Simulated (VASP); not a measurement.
# TiB2 (AlB2 type) (P6/mmm) in VASP: a series of runs

Runs on TiB2 (AlB2 type). Level: LDA. Tasks: relaxation of shape and atoms at fixed volume.

Program: VASP 6.6.1. These are calculated values, not measurements. Logs are shortened: lines on timing, memory, paths and dates and some standing lists are left out, and cuts for length are marked.

## Step 1: The cell of the first run

The structure is hexagonal, space group P6/mmm (No. 191). The conventional cell has a = 2.683 Å, b = 2.683 Å, c = 2.832 Å, α = 90.00°, β = 90.00°, γ = 120.00°. Ti (site symmetry 6/mmm) has 12 B at 2.10 Å and 8 Ti at 2.68 to 2.83 Å within 2.9 Å. B (site symmetry -6m2) has 3 B at 1.55 Å and 6 Ti at 2.10 Å within 2.1 Å.

## Step 2: Relaxation of shape and atoms at fixed volume, LDA

INCAR reads:

```
PREC = Accurate
ENCUT = 600
EDIFF = 1E-6
ISMEAR = -1
SIGMA = 0.1
LREAL = False
LASPH = True
NELM = 100
ALGO = Normal
ISIF = 4
LWAVE = False
LCHARG = False
GGA = CA
IBRION = 2
NSW = 50
EDIFFG = -0.005
```

KPOINTS reads:

```
Automatic mesh
0
Gamma
  11 11 9
```

POSCAR reads:

```
TiB2
1.0
    2.6834976028      0.0000000000      0.0000000000
   -1.3417488014      2.3239770951      0.0000000000
    0.0000000000      0.0000000000      2.8318934389
Ti B
1 2
Direct
    0.0000000000      0.0000000000      0.0000000000
    0.3333333333      0.6666666667      0.5000000000
    0.6666666667      0.3333333333      0.5000000000
```

Potentials or basis: VASP PAW LDA potentials, release 64 (Ti_sv, B).

On the command line:

```
> cat potpaw_LDA.64/Ti_sv/POTCAR potpaw_LDA.64/B/POTCAR > POTCAR
> mpirun -np 1 vasp_std > vasp.out
```

OUTCAR:

```text
PREC = Accurate
   ENCUT = 600
   EDIFF = 1E-6
   ISMEAR = -1
   LREAL = False
   LASPH = True
   NELM = 100
   ISIF = 4
   GGA = CA
   IBRION = 2
   NSW = 50
   EDIFFG = -0.005

 ion  position               nearest neighbor table
   1  0.000  0.000  0.000-   2 2.10   3 2.10   2 2.10   3 2.10   3 2.10   3 2.10   2 2.10   2 2.10
                             3 2.10   3 2.10   2 2.10   2 2.10
   2  0.333  0.667  0.500-   3 1.55   3 1.55   3 1.55   1 2.10   1 2.10   1 2.10   1 2.10   1 2.10
                             1 2.10
   3  0.667  0.333  0.500-   2 1.55   2 1.55   2 1.55   1 2.10   1 2.10   1 2.10   1 2.10   1 2.10
                             1 2.10

  LATTYP: Found a hexagonal cell.
 ALAT       =     2.6834976028
 C/A-ratio  =     1.0552994107

  Lattice vectors:

 A1 = (   2.6834976028,   0.0000000000,   0.0000000000)
 A2 = (  -1.3417488014,   2.3239770951,   0.0000000000)
 A3 = (   0.0000000000,   0.0000000000,   2.8318934389)

Analysis of symmetry for initial positions (statically):
=====================================================================
 Subroutine PRICEL returns:
 Original cell was already a primitive cell.

 Routine SETGRP: Setting up the symmetry group for a
 hexagonal supercell.

 Subroutine GETGRP returns: Found 24 space group operations
 (whereof 24 operations were pure point group operations)
 out of a pool of 24 trial point group operations.

The static configuration has the point symmetry D_6h.

Analysis of symmetry for dynamics (positions and initial velocities):
=====================================================================
 Subroutine PRICEL returns:
 Original cell was already a primitive cell.

 Routine SETGRP: Setting up the symmetry group for a
 hexagonal supercell.

 Subroutine GETGRP returns: Found 24 space group operations
 (whereof 24 operations were pure point group operations)
 out of a pool of 24 trial point group operations.

The dynamic configuration has the point symmetry D_6h.

 Subroutine INISYM returns: Found 24 space group operations
 (whereof 24 operations are pure point group operations),
 and found     1 'primitive' translations

----------------------------------------------------------------------------------------

                                     Primitive cell

  volume of cell :      17.6608

  direct lattice vectors                    reciprocal lattice vectors
     2.683497603  0.000000000  0.000000000     0.372647995  0.215148420  0.000000000
    -1.341748801  2.323977095  0.000000000     0.000000000  0.430296840  0.000000000
     0.000000000  0.000000000  2.831893439     0.000000000  0.000000000  0.353120632

  length of vectors
     2.683497603  2.683497603  2.831893439     0.430296840  0.430296840  0.353120632

  position of ions in fractional coordinates (direct lattice)
     0.000000000  0.000000000  0.000000000
     0.333333333  0.666666667  0.500000000
     0.666666667  0.333333333  0.500000000

  ion indices of the primitive-cell ions
   primitive index   ion index
                 1           1
                 2           2
                 3           3

----------------------------------------------------------------------------------------

 KPOINTS: Automatic mesh

Automatic generation of k-mesh.
 Grid dimensions read from file:
 generate k-points for:   11   11    9

 Generating k-lattice:

  Cartesian coordinates                     Fractional coordinates (reciprocal lattice)
     0.033877090  0.019558947  0.000000000     0.090909091  0.000000000  0.000000000
     0.000000000  0.039117895  0.000000000     0.000000000  0.090909091  0.000000000
     0.000000000  0.000000000  0.039235626     0.000000000  0.000000000  0.111111111

  Length of vectors
     0.039117895  0.039117895  0.039235626

  Shift w.r.t. Gamma in fractional coordinates (k-lattice)
     0.000000000  0.000000000  0.000000000

 Subroutine IBZKPT returns following result:
 ===========================================

 Found     80 irreducible k-points:

 Following reciprocal coordinates:
            Coordinates               Weight
  0.000000  0.000000  0.000000      1.000000
  0.090909  0.000000  0.000000      6.000000
  0.181818  0.000000  0.000000      6.000000
  0.272727  0.000000  0.000000      6.000000
  0.363636 -0.000000  0.000000      6.000000
  0.454545  0.000000  0.000000      6.000000
[... 16 lines left out ...]
  0.090909  0.090909  0.111111     12.000000
  0.181818  0.090909  0.111111     24.000000
 [... further k-points ...]
   k-points           NKPTS =     80   k-points in BZ     NKDIM =     80   number of bands    NBANDS=     13
   number of dos      NEDOS =    301   number of ions     NIONS =      3
   total plane-waves  NPLWV =  13824
   dimension x,y,z NGX =    24 NGY =   24 NGZ =   24
   dimension x,y,z NGXF=    48 NGYF=   48 NGZF=   48
   ions per type =               1   2
   NGX,Y,Z   is equivalent  to a cutoff of  14.87, 14.87, 14.09 a.u.
   NGXF,Y,Z  is equivalent  to a cutoff of  29.74, 29.74, 28.18 a.u.
 SYSTEM =  unknown system
   PREC   = accura    normal or accurate (medium, high low for compatibility)
   ISTART =      0    job   : 0-new  1-cont  2-samecut
   ICHARG =      2    charge: 1-file 2-atom 10-const
   ISPIN  =      1    spin polarized calculation?
   LNONCOLLINEAR =      F non collinear calculations
   LSORBIT =      F    spin-orbit coupling
   LASPH  =      T    aspherical Exc in radial PAW
   ENCUT  =  600.0 eV  44.10 Ry    6.64 a.u.   5.36  5.36  5.66*2*pi/ulx,y,z
   NELM   =    100;   NELMIN=  2; NELMDL= -5     # of ELM steps
   EDIFF  = 0.1E-05   stopping-criterion for ELM
   LREAL  =      F    real-space projection
   EDIFFG = -.5E-02   stopping-criterion for IOM
   NSW    =     50    number of steps for IOM
   IBRION =      2    ionic relax: 0-MD 1-quasi-New 2-CG
   NFREE  =      1    steps in history (QN), initial steepest desc. (CG)
   ISIF   =      4    stress and relaxation
   ISYM   =      2    0-nonsym 1-usesym 2-fastsym
   POTIM  = 0.5000    time-step for ionic-motion
   TEBEG  =    0.0;   TEEND  =   0.0 temperature during run
   PSTRESS=    0.0 pullay stress
   NELECT =      18.0000    total number of electrons
   NUPDOWN=      -1.0000    fix difference up-down
   EMIN   =  10.00;   EMAX   =-10.00  energy-range for DOS
   EFERMI =   0.00;   METHOD = LEGACY
   ISMEAR =    -1;   SIGMA  =   0.10  broadening in eV -4-tet -1-fermi 0-gaus
   EFERMI_NEDOS =   21; number of points for ismear=-14 and -15
   IALGO  =     38    algorithm
   IMIX   =      4    mixing-type and parameters
     AMIX     =   0.40;   BMIX     =  1.00
     AMIX_MAG =   1.60;   BMIX_MAG =  1.00
  volume/ion in A,a.u.               =       5.89        39.73
  Fermi-wavevector in a.u.,A,eV,Ry     =   1.647514  3.113349 36.930309  2.714301
  Thomas-Fermi vector in A             =   2.736960
   LORBIT       =      0    0 simple, 1 ext, 2 COOP (PROOUT), +10 PAW based schemes
   GGA     = CA    functional components
   LHFCALC =     F    Hartree Fock is set to
   AEXX    =    0.0000 exact exchange contribution
   IVDW    =     0    specifies the selected vdW correction
   LEPSILON=     F    determine dielectric tensor
   LRPA    =     F    only Hartree local field effects (RPA)
 conjugate gradient relaxation of ions
 non-spin polarized calculation
  energy-cutoff  :      600.00
  volume of cell :       17.66
 maximum number of plane-waves:       618
 NGX is ok and might be reduce to    24
   NGX = 11   NGY = 11   NGZ = 11

--------------------------------------- Ionic step        1  -------------------------------------------

 number of electron      17.9999999 magnetization

 Free energy of the ion-electron system (eV)
  ---------------------------------------------------
  ext. energy  EPLUGINS =         0.00000000
  ---------------------------------------------------
  free energy    TOTEN  =       -24.05042698 eV

  energy without entropy =      -24.04308062  energy(sigma->0) =      -24.04675380

------------------------ aborting loop because EDIFF is reached ----------------------------------------

  FORCE on cell =-STRESS in cart. coord.  units (eV):
  Direction    XX          YY          ZZ          XY          YZ          ZX
  --------------------------------------------------------------------------------------
  -------------------------------------------------------------------------------------
  Total       20.0406825     20.0406825     17.2256758      0.0000000      0.0000000      0.0000000
  in kB     1818.0805768   1818.0805770   1562.7045956      0.0000000      0.0000000      0.0000000
  external PRESSURE =    1732.9552498 kB  Pullay stress =       0.0000000 kB
[... 59 lines left out ...]
  energy  without entropy=      -24.0697922101  energy(sigma->0) =      -24.07418393

--------------------------------------- Ionic step        3  -------------------------------------------

 number of electron      18.0000001 magnetization

 Free energy of the ion-electron system (eV)
  ---------------------------------------------------
  ext. energy  EPLUGINS =         0.00000000
  ---------------------------------------------------
  free energy    TOTEN  =       -24.08201746 eV

  energy without entropy =      -24.07322375  energy(sigma->0) =      -24.07762061

 E-fermi :  14.4827     XC(G=0): -14.8547

 val. band max:       14.4478209685   @ k =   0.0909   0.0000   0.4444
 cond. band min:      14.5385579162   @ k =   0.0000   0.0000   0.3333
 fundamental gap:      0.0907369476
 Fermi energy:        14.4826599327

 k-point     1 :       0.0000    0.0000    0.0000
  band No.  band energies     occupation
      1     -40.7829      2.00000
      2     -17.4855      2.00000
      3     -16.8972      2.00000
      4     -16.8972      2.00000
      5      -0.3661      2.00000
      6      10.6652      2.00000
      7      10.6652      2.00000
      8      11.4331      2.00000
      9      13.1374      2.00000
     10      17.7890      0.00000
     11      17.7890      0.00000
     12      20.7043      0.00000
     13      20.7043      0.00000
[... 353 lines left out ...]
 k-point    24 :       0.1818    0.0909    0.1111
  band No.  band energies     occupation
      1     -40.6604      2.00000
      2     -17.5322      2.00000
      3     -17.4721      2.00000
      4     -17.0567      2.00000
      5       1.2483      2.00000
      6       8.5781      2.00000
      7      10.2372      2.00000
      8      10.8689      2.00000
      9      12.9912      2.00000
     10      15.7301      0.00001
     11      18.3608      0.00000
     12      19.1157      0.00000
     13      20.7129      0.00000

 [... further k-points ...]
[... 5 lines left out ...]
  --------------------------------------------------------------------------------------
  -------------------------------------------------------------------------------------
  Total       18.9225121     18.9225121     18.9244113      0.0000000      0.0000000      0.0000000
  in kB     1716.6407287   1716.6407288   1716.8130171      0.0000000      0.0000000      0.0000000
  external PRESSURE =    1716.6981582 kB  Pullay stress =       0.0000000 kB
[... 18 lines left out ...]
  FREE ENERGIE OF THE ION-ELECTRON SYSTEM (eV)
  ---------------------------------------------------
  free  energy   TOTEN  =       -24.0820174618 eV

  energy  without entropy=      -24.0732237538  energy(sigma->0) =      -24.07762061

 reached required accuracy - stopping structural energy minimisation
```

Wall time 43 s (1 thread of Intel Xeon 8259CL, shared host); peak memory 0.14 GiB.

Results:

| Item | Value |
| --- | --- |
| Free energy | -24.0820 eV |
| Energy gained by relaxing | 10.5 meV/atom |
| Ionic steps | 3 |
| Pressure after relaxing | 171.7 GPa |
| Band gap on the k mesh | zero (bands 9 and 10 overlap by 1.42 eV) |

The path:
| step | energy change (eV) | largest force (eV/Å) | pressure (GPa) | volume (Å³) |
| --- | --- | --- | --- | --- |
| 1 | 0.0000 | 0.0000 | 173.30 | 17.66 |
| 2 | -0.0281 | 0.0000 | 171.20 | 17.66 |
| 3 | -0.0316 | 0.0000 | 171.67 | 17.66 |

Final structure:
```
Ti B
1.0
     2.71424    0.00000    0.00000
    -1.35712    2.35060    0.00000
     0.00000    0.00000    2.76811
Ti B
1 2
Direct
  0.00000 0.00000 0.00000
  0.33333 0.66667 0.50000
  0.66667 0.33333 0.50000
```

## Step 3: Relaxation of shape and atoms at fixed volume, LDA

This run uses another cell than the first one, of 6.54 Å³/atom.

INCAR reads:

```
PREC = Accurate
ENCUT = 600
EDIFF = 1E-6
ISMEAR = -1
SIGMA = 0.1
LREAL = F
LASPH = T
NELM = 100
ALGO = Normal
ISIF = 4
LWAVE = F
LCHARG = F
IBRION = 2
NSW = 50
EDIFFG = -0.005
```

KPOINTS is that of step 2.

POSCAR reads:

```
TiB2
1.0
    2.7794169937      0.0000000000      0.0000000000
   -1.3897084968      2.4070457243      0.0000000000
    0.0000000000      0.0000000000      2.9331171156
Ti B
1 2
Direct
    0.0000000000      0.0000000000      0.0000000000
    0.3333333333      0.6666666667      0.5000000000
    0.6666666667      0.3333333333      0.5000000000
```

Potentials or basis: VASP PAW LDA potentials, release 64 (Ti_sv, B).

On the command line:

```
> cat potpaw_LDA.64/Ti_sv/POTCAR potpaw_LDA.64/B/POTCAR > POTCAR
> mpirun -np 1 vasp_std > vasp.out
```

OUTCAR:

```text
PREC = Accurate
   ENCUT = 600
   EDIFF = 1E-6
   ISMEAR = -1
   LREAL = F
   LASPH = T
   NELM = 100
   ISIF = 4
   IBRION = 2
   NSW = 50
   EDIFFG = -0.005

 ion  position               nearest neighbor table
   1  0.000  0.000  0.000-   2 2.17   3 2.17   2 2.17   3 2.17   3 2.17   3 2.17   2 2.17   2 2.17
                             3 2.17   3 2.17   2 2.17   2 2.17
   2  0.333  0.667  0.500-   3 1.60   3 1.60   3 1.60   1 2.17   1 2.17   1 2.17   1 2.17   1 2.17
                             1 2.17
   3  0.667  0.333  0.500-   2 1.60   2 1.60   2 1.60   1 2.17   1 2.17   1 2.17   1 2.17   1 2.17
                             1 2.17

  LATTYP: Found a hexagonal cell.
 ALAT       =     2.7794169937
 C/A-ratio  =     1.0552994107

  Lattice vectors:

 A1 = (   2.7794169937,   0.0000000000,   0.0000000000)
 A2 = (  -1.3897084968,   2.4070457243,   0.0000000000)
 A3 = (   0.0000000000,   0.0000000000,   2.9331171156)

Analysis of symmetry for initial positions (statically):
=====================================================================
 Subroutine PRICEL returns:
 Original cell was already a primitive cell.

 Routine SETGRP: Setting up the symmetry group for a
 hexagonal supercell.

 Subroutine GETGRP returns: Found 24 space group operations
 (whereof 24 operations were pure point group operations)
 out of a pool of 24 trial point group operations.

The static configuration has the point symmetry D_6h.

Analysis of symmetry for dynamics (positions and initial velocities):
=====================================================================
 Subroutine PRICEL returns:
 Original cell was already a primitive cell.

 Routine SETGRP: Setting up the symmetry group for a
 hexagonal supercell.

 Subroutine GETGRP returns: Found 24 space group operations
 (whereof 24 operations were pure point group operations)
 out of a pool of 24 trial point group operations.

The dynamic configuration has the point symmetry D_6h.

 Subroutine INISYM returns: Found 24 space group operations
[... 135 lines left out ...]
 NGX is ok and might be reduce to    24
   NGX = 11   NGY = 11   NGZ = 11

--------------------------------------- Ionic step        1  -------------------------------------------

 number of electron      17.9999997 magnetization

 Free energy of the ion-electron system (eV)
  ---------------------------------------------------
  ext. energy  EPLUGINS =         0.00000000
  ---------------------------------------------------
  free energy    TOTEN  =       -25.67376167 eV

  energy without entropy =      -25.66547677  energy(sigma->0) =      -25.66961922

------------------------ aborting loop because EDIFF is reached ----------------------------------------

  FORCE on cell =-STRESS in cart. coord.  units (eV):
  Direction    XX          YY          ZZ          XY          YZ          ZX
  --------------------------------------------------------------------------------------
  -------------------------------------------------------------------------------------
  Total       12.5002998     12.5002998     10.5850390      0.0000000     -0.0000000      0.0000000
  in kB     1020.6187875   1020.6187876    864.2424475      0.0000000     -0.0000000      0.0000000
  external PRESSURE =     968.4933409 kB  Pullay stress =       0.0000000 kB
[... 61 lines left out ...]
--------------------------------------- Ionic step        3  -------------------------------------------

 number of electron      18.0000000 magnetization

 Free energy of the ion-electron system (eV)
  ---------------------------------------------------
  ext. energy  EPLUGINS =         0.00000000
  ---------------------------------------------------
  free energy    TOTEN  =       -25.68916165 eV

  energy without entropy =      -25.67993440  energy(sigma->0) =      -25.68454802

 E-fermi :  13.0898     XC(G=0): -14.2974

 val. band max:       13.0333594500   @ k =   0.0909   0.0000   0.3333
 cond. band min:      13.0948343993   @ k =   0.0909   0.0000   0.4444
 fundamental gap:      0.0614749493
 Fermi energy:        13.0897755296

 k-point     1 :       0.0000    0.0000    0.0000
  band No.  band energies     occupation
      1     -42.4163      2.00000
      2     -19.1568      2.00000
      3     -18.6675      2.00000
      4     -18.6675      2.00000
      5      -1.3982      2.00000
      6       9.6536      2.00000
      7       9.6536      2.00000
      8      10.3668      2.00000
      9      11.4201      2.00000
     10      15.9487      0.00000
     11      15.9487      0.00000
     12      18.5022      0.00000
     13      18.5022      0.00000
[... 354 lines left out ...]
  band No.  band energies     occupation
      1     -42.3339      2.00000
      2     -19.1562      2.00000
      3     -19.1102      2.00000
      4     -18.7831      2.00000
      5       0.0808      2.00000
      6       7.4972      2.00000
      7       9.0812      2.00000
      8       9.5477      2.00000
      9      11.7410      2.00000
     10      14.1918      0.00003
     11      16.4780      0.00000
     12      17.1131      0.00000
     13      18.4712      0.00000

 [... further k-points ...]
[... 5 lines left out ...]
  --------------------------------------------------------------------------------------
  -------------------------------------------------------------------------------------
  Total       11.7280402     11.7280402     11.7289155      0.0000000     -0.0000000      0.0000000
  in kB      957.5656865    957.5656865    957.6371518      0.0000000     -0.0000000      0.0000000
  external PRESSURE =     957.5895083 kB  Pullay stress =       0.0000000 kB
[... 18 lines left out ...]
  FREE ENERGIE OF THE ION-ELECTRON SYSTEM (eV)
  ---------------------------------------------------
  free  energy   TOTEN  =       -25.6891616465 eV

  energy  without entropy=      -25.6799343975  energy(sigma->0) =      -25.68454802

 reached required accuracy - stopping structural energy minimisation
```

Wall time 44 s (1 thread of Intel Xeon 8259CL, shared host); peak memory 0.15 GiB.

What came out:

- Free energy: -25.6892 eV
- Energy gained by relaxing: 5.1 meV/atom
- Ionic steps: 3
- Pressure after relaxing: 95.8 GPa
- Band gap on the k mesh: zero (bands 9 and 10 overlap by 1.05 eV)

The path:
```csv
step,energy change (eV),largest force (eV/Å),pressure (GPa),volume (Å³)
1,0.0000,0.0000,96.85,19.62
2,-0.0142,0.0000,95.50,19.62
3,-0.0154,0.0000,95.76,19.62
```

Final structure:
```yaml
crystal:
  lattice:
    - [2.80205, 0.00000, 0.00000]
    - [-1.40103, 2.42665, 0.00000]
    - [0.00000, 0.00000, 2.88592]
  atoms:
    - { symbol: Ti, position: [0.00000, 0.00000, 0.00000] }
    - { symbol: B, position: [0.33333, 0.66667, 0.50000] }
    - { symbol: B, position: [0.66667, 0.33333, 0.50000] }
```

[end of part 1 of 2]
